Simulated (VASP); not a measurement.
# Tl2Ru (I4/mmm) in VASP: single point with PBE

Aim: the single point of Tl2Ru with PBE.

All numbers are computed with VASP 6.6.1; they aren't measurements. Logs are shortened: lines on timing, memory, paths and dates and some standing lists are left out, and cuts for length are marked.

## Step 1: The cell of the first run

It takes space group I4/mmm (No. 139, tetragonal). Conventional cell: a = 4.504 Å, b = 4.504 Å, c = 7.387 Å, α = 90.00°, β = 90.00°, γ = 90.00°. Tl (site symmetry 4mm) has 1 Tl at 1.37 Å within 1.8 Å. Within 4.0 Å of Ru (site symmetry 4/mmm) lie 10 Tl at 3.01 to 3.26 Å.

## Step 2: Single point, PBE

Input file INCAR:

```
SYSTEM = Tl2Ru
PREC = Accurate
ENCUT = 500
EDIFF = 1E-6
ISMEAR = 0
SIGMA = 0.1
LREAL = .FALSE.
LASPH = .TRUE.
NELM = 120
ALGO = Normal
ISIF = 2
LWAVE = .FALSE.
LCHARG = .FALSE.
GGA = PE
NBANDS = 27
GGA_COMPAT = .FALSE.
```

Input file KPOINTS:

```
regular mesh
0
G
  6 6 6
  0 0 0
```

Input file POSCAR:

```
Tl2Ru
1.0
   -2.2520333224      2.2520333224      3.6935662202
    2.2520333224     -2.2520333224      3.6935662202
    2.2520333224      2.2520333224     -3.6935662202
Tl Ru
2 1
Direct
    0.5930000000      0.5930000000      0.0000000000
    0.4070000000      0.4070000000      0.0000000000
    0.0000000000      0.0000000000      0.0000000000
```

Potentials or basis: VASP PAW PBE potentials, release 64 (Tl_d, Ru_pv).

Run with:

```bash
> cat potpaw_PBE.64/Tl_d/POTCAR potpaw_PBE.64/Ru_pv/POTCAR > POTCAR
> mpirun -np 1 vasp_std > vasp.out
```

OUTCAR:

```text
SYSTEM = Tl2Ru
   PREC = Accurate
   ENCUT = 500
   EDIFF = 1E-6
   ISMEAR = 0
   LREAL = .FALSE.
   LASPH = .TRUE.
   NELM = 120
   ISIF = 2
   GGA = PE

 ion  position               nearest neighbor table
   1  0.593  0.593  0.000-   2 1.37   3 3.01   3 3.26   3 3.26   3 3.26   3 3.26   2 3.94   2 3.94
                             2 3.94   2 3.94
   2  0.407  0.407  0.000-   1 1.37   3 3.01   3 3.26   3 3.26   3 3.26   3 3.26   1 3.94   1 3.94
                             1 3.94   1 3.94
   3  0.000  0.000  0.000-   1 3.01   2 3.01   2 3.26   1 3.26   1 3.26   1 3.26   1 3.26   2 3.26
                             2 3.26   2 3.26

 -----------------------------------------------------------------------------
|                                                                             |
|           W    W    AA    RRRRR   N    N  II  N    N   GGGG   !!!           |
|           W    W   A  A   R    R  NN   N  II  NN   N  G    G  !!!           |
|           W    W  A    A  R    R  N N  N  II  N N  N  G       !!!           |
|           W WW W  AAAAAA  RRRRR   N  N N  II  N  N N  G  GGG   !            |
|           WW  WW  A    A  R   R   N   NN  II  N   NN  G    G                |
|           W    W  A    A  R    R  N    N  II  N    N   GGGG   !!!           |
|                                                                             |
|     The distance between some ions is very small. Please check the          |
|     nearest-neighbor list in the OUTCAR file.                               |
|     I HOPE YOU KNOW WHAT YOU ARE DOING!                                     |
|                                                                             |
 -----------------------------------------------------------------------------

  LATTYP: Found a body centered tetragonal cell.
 ALAT       =     4.5040666448
 C/A-ratio  =     1.6401028277

  Lattice vectors:

 A1 = (  -2.2520333224,   2.2520333224,   3.6935662202)
 A2 = (   2.2520333224,  -2.2520333224,   3.6935662202)
 A3 = (   2.2520333224,   2.2520333224,  -3.6935662202)

Analysis of symmetry for initial positions (statically):
=====================================================================
 Subroutine PRICEL returns:
 Original cell was already a primitive cell.

 Routine SETGRP: Setting up the symmetry group for a
 body centered tetragonal supercell.

 Subroutine GETGRP returns: Found 16 space group operations
 (whereof 16 operations were pure point group operations)
 out of a pool of 16 trial point group operations.

The static configuration has the point symmetry D_4h.

Analysis of symmetry for dynamics (positions and initial velocities):
=====================================================================
 Subroutine PRICEL returns:
 Original cell was already a primitive cell.

 Routine SETGRP: Setting up the symmetry group for a
 body centered tetragonal supercell.

 Subroutine GETGRP returns: Found 16 space group operations
 (whereof 16 operations were pure point group operations)
 out of a pool of 16 trial point group operations.

The dynamic configuration has the point symmetry D_4h.

 Subroutine INISYM returns: Found 16 space group operations
 (whereof 16 operations are pure point group operations),
 and found     1 'primitive' translations

----------------------------------------------------------------------------------------

                                     Primitive cell

  volume of cell :      74.9300

  direct lattice vectors                    reciprocal lattice vectors
    -2.252033322  2.252033322  3.693566220     0.000000000  0.222021582  0.135370525
     2.252033322 -2.252033322  3.693566220     0.222021582  0.000000000  0.135370525
     2.252033322  2.252033322 -3.693566220     0.222021582  0.222021582  0.000000000

  length of vectors
     4.877062599  4.877062599  4.877062599     0.260036078  0.260036078  0.313985932

  position of ions in fractional coordinates (direct lattice)
     0.593000000  0.593000000  0.000000000
     0.407000000  0.407000000  0.000000000
     0.000000000  0.000000000  0.000000000

  ion indices of the primitive-cell ions
   primitive index   ion index
                 1           1
                 2           2
                 3           3

----------------------------------------------------------------------------------------

 KPOINTS: regular mesh

Automatic generation of k-mesh.
 Grid dimensions read from file:
 generate k-points for:    6    6    6

 Generating k-lattice:

  Cartesian coordinates                     Fractional coordinates (reciprocal lattice)
     0.000000000  0.037003597  0.022561754     0.166666667 -0.000000000  0.000000000
     0.037003597  0.000000000  0.022561754    -0.000000000  0.166666667  0.000000000
     0.037003597  0.037003597  0.000000000     0.000000000  0.000000000  0.166666667

  Length of vectors
     0.043339346  0.043339346  0.052330989

  Shift w.r.t. Gamma in fractional coordinates (k-lattice)
     0.000000000  0.000000000  0.000000000

 Subroutine IBZKPT returns following result:
 ===========================================

 Found     30 irreducible k-points:

 Following reciprocal coordinates:
            Coordinates               Weight
  0.000000  0.000000  0.000000      1.000000
  0.166667 -0.000000  0.000000      8.000000
  0.333333  0.000000 -0.000000      8.000000
  0.500000  0.000000  0.000000      4.000000
  0.166667  0.166667  0.000000      8.000000
  0.333333  0.166667 -0.000000     16.000000
[... 16 lines left out ...]
 -0.333333 -0.333333  0.166667      8.000000
 -0.166667 -0.333333  0.166667      8.000000
 [... further k-points ...]
   k-points           NKPTS =     30   k-points in BZ     NKDIM =     30   number of bands    NBANDS=     27
   number of dos      NEDOS =    301   number of ions     NIONS =      3
   total plane-waves  NPLWV =  46656
   dimension x,y,z NGX =    36 NGY =   36 NGZ =   36
   dimension x,y,z NGXF=    72 NGYF=   72 NGZF=   72
   ions per type =               2   1
   NGX,Y,Z   is equivalent  to a cutoff of  12.27, 12.27, 12.27 a.u.
   NGXF,Y,Z  is equivalent  to a cutoff of  24.54, 24.54, 24.54 a.u.
 SYSTEM =  Tl2Ru
   PREC   = accura    normal or accurate (medium, high low for compatibility)
   ISTART =      0    job   : 0-new  1-cont  2-samecut
   ICHARG =      2    charge: 1-file 2-atom 10-const
   ISPIN  =      1    spin polarized calculation?
   LNONCOLLINEAR =      F non collinear calculations
   LSORBIT =      F    spin-orbit coupling
   LASPH  =      T    aspherical Exc in radial PAW
   ENCUT  =  500.0 eV  36.75 Ry    6.06 a.u.   8.89  8.89  8.89*2*pi/ulx,y,z
   NELM   =    120;   NELMIN=  2; NELMDL= -5     # of ELM steps
   EDIFF  = 0.1E-05   stopping-criterion for ELM
   LREAL  =      F    real-space projection
   EDIFFG = 0.1E-04   stopping-criterion for IOM
   NSW    =      0    number of steps for IOM
   IBRION =     -1    ionic relax: 0-MD 1-quasi-New 2-CG
   NFREE  =      0    steps in history (QN), initial steepest desc. (CG)
   ISIF   =      2    stress and relaxation
   ISYM   =      2    0-nonsym 1-usesym 2-fastsym
   POTIM  = 0.5000    time-step for ionic-motion
   TEBEG  =    0.0;   TEEND  =   0.0 temperature during run
   PSTRESS=    0.0 pullay stress
   NELECT =      40.0000    total number of electrons
   NUPDOWN=      -1.0000    fix difference up-down
   EMIN   =  10.00;   EMAX   =-10.00  energy-range for DOS
   EFERMI =   0.00;   METHOD = LEGACY
   ISMEAR =     0;   SIGMA  =   0.10  broadening in eV -4-tet -1-fermi 0-gaus
   EFERMI_NEDOS =   21; number of points for ismear=-14 and -15
   IALGO  =     38    algorithm
   IMIX   =      4    mixing-type and parameters
     AMIX     =   0.40;   BMIX     =  1.00
     AMIX_MAG =   1.60;   BMIX_MAG =  1.00
  volume/ion in A,a.u.               =      24.98       168.55
  Fermi-wavevector in a.u.,A,eV,Ry     =   1.328035  2.509623 23.996297  1.763678
  Thomas-Fermi vector in A             =   2.457303
   LORBIT       =      0    0 simple, 1 ext, 2 COOP (PROOUT), +10 PAW based schemes
   GGA     = PE    functional components
   LHFCALC =     F    Hartree Fock is set to
   AEXX    =    0.0000 exact exchange contribution
   IVDW    =     0    specifies the selected vdW correction
   LEPSILON=     F    determine dielectric tensor
   LRPA    =     F    only Hartree local field effects (RPA)
 non-spin polarized calculation
 Gauss-broadening in eV      SIGMA  =   0.10
  energy-cutoff  :      500.00
  volume of cell :       74.93
 maximum number of plane-waves:      1942
   NGX = 17   NGY = 17   NGZ = 17

 number of electron      39.9999995 magnetization

 Free energy of the ion-electron system (eV)
  ---------------------------------------------------
  ext. energy  EPLUGINS =         0.00000000
  ---------------------------------------------------
  free energy    TOTEN  =        51.21242602 eV

  energy without entropy =       51.23732011  energy(sigma->0) =       51.22487306

 E-fermi :   6.8297     XC(G=0): -10.4185

 val. band max:        6.8258632784   @ k =  -0.3333   0.3333   0.1667
 cond. band min:       6.8345810167   @ k =   0.1667   0.1667   0.1667
 fundamental gap:      0.0087177383
 Fermi energy:         6.8297392030

 k-point     1 :       0.0000    0.0000    0.0000
  band No.  band energies     occupation
      1     -34.6676      2.00000
      2     -34.6676      2.00000
      3     -34.6297      2.00000
      4     -18.2468      2.00000
      5     -18.2468      2.00000
      6     -17.7216      2.00000
[... 19 lines left out ...]
     26      13.7825      0.00000
     27      13.8076      0.00000

 k-point     2 :       0.1667   -0.0000    0.0000
  band No.  band energies     occupation
      1     -34.6680      2.00000
      2     -34.6677      2.00000
      3     -34.6298      2.00000
      4     -18.2491      2.00000
      5     -18.2484      2.00000
      6     -17.7213      2.00000
[... 652 lines left out ...]
 k-point    24 :      -0.1667   -0.3333    0.1667
  band No.  band energies     occupation
      1     -34.6680      2.00000
      2     -34.6678      2.00000
      3     -34.6302      2.00000
      4     -18.2538      2.00000
      5     -18.2532      2.00000
      6     -17.7240      2.00000
[... 19 lines left out ...]
     26      14.1591      0.00000
     27      15.1112      0.00000

 [... further k-points ...]

------------------------ aborting loop because EDIFF is reached ----------------------------------------

  FORCE on cell =-STRESS in cart. coord.  units (eV):
  Direction    XX          YY          ZZ          XY          YZ          ZX
  --------------------------------------------------------------------------------------
  -------------------------------------------------------------------------------------
  Total       -6.1270498     -6.1270498    248.7233660      0.0000000      0.0000000      0.0000000
  in kB     -131.0106145   -131.0106145   5318.2856890      0.0000000      0.0000000      0.0000000
  external PRESSURE =    1685.4214867 kB  Pullay stress =       0.0000000 kB

 VOLUME and BASIS-vectors are now :
 -----------------------------------------------------------------------------
  energy-cutoff  :      500.00
  volume of cell :       74.93
      direct lattice vectors                 reciprocal lattice vectors
    -2.252033322  2.252033322  3.693566220     0.000000000  0.222021582  0.135370525
     2.252033322 -2.252033322  3.693566220     0.222021582  0.000000000  0.135370525
     2.252033322  2.252033322 -3.693566220     0.222021582  0.222021582  0.000000000

 POSITION                                       TOTAL-FORCE (eV/Angst)
 -----------------------------------------------------------------------------------
      0.00000      0.00000      4.38057         0.000000      0.000000    184.704689
      0.00000      0.00000      3.00656        -0.000000     -0.000000   -184.704689
      0.00000      0.00000      0.00000        -0.000000     -0.000000      0.000000
 -----------------------------------------------------------------------------------
    total drift:                               -0.000000     -0.000000      0.000000

  FREE ENERGIE OF THE ION-ELECTRON SYSTEM (eV)
  ---------------------------------------------------
  free  energy   TOTEN  =        51.2124260167 eV

  energy  without entropy=       51.2373201105  energy(sigma->0) =       51.22487306
```

It took 51 s on 1 thread of Intel Xeon 8481C, shared host; peak memory 0.23 GiB.

What came out:

| Item | Value |
| --- | --- |
| Free energy | 51.2124 eV |
| Pressure | 168.5 GPa |
| Largest force | 184.705 eV/Å |
| Band gap on the k mesh | zero (bands 20 and 21 overlap by 0.84 eV) |

Forces on the atoms (eV/Å):
```
Tl     0.000    0.000  184.705
Tl     0.000    0.000 -184.705
Ru     0.000    0.000    0.000
```

Stress tensor (GPa, compression positive):
```
-13.10   0.00   0.00
  0.00 -13.10   0.00
  0.00   0.00 531.83
```

Caveat: atoms lie so close that the PAW spheres overlap strongly, which falsifies energies and pressures; the stress differs along the axes, from -13 to 532 GPa; spin-orbit coupling is left out, which moves the levels of the heavy elements; forces of over 1 eV/Å act on the atoms, so gaps and moduli don't describe the material at rest.
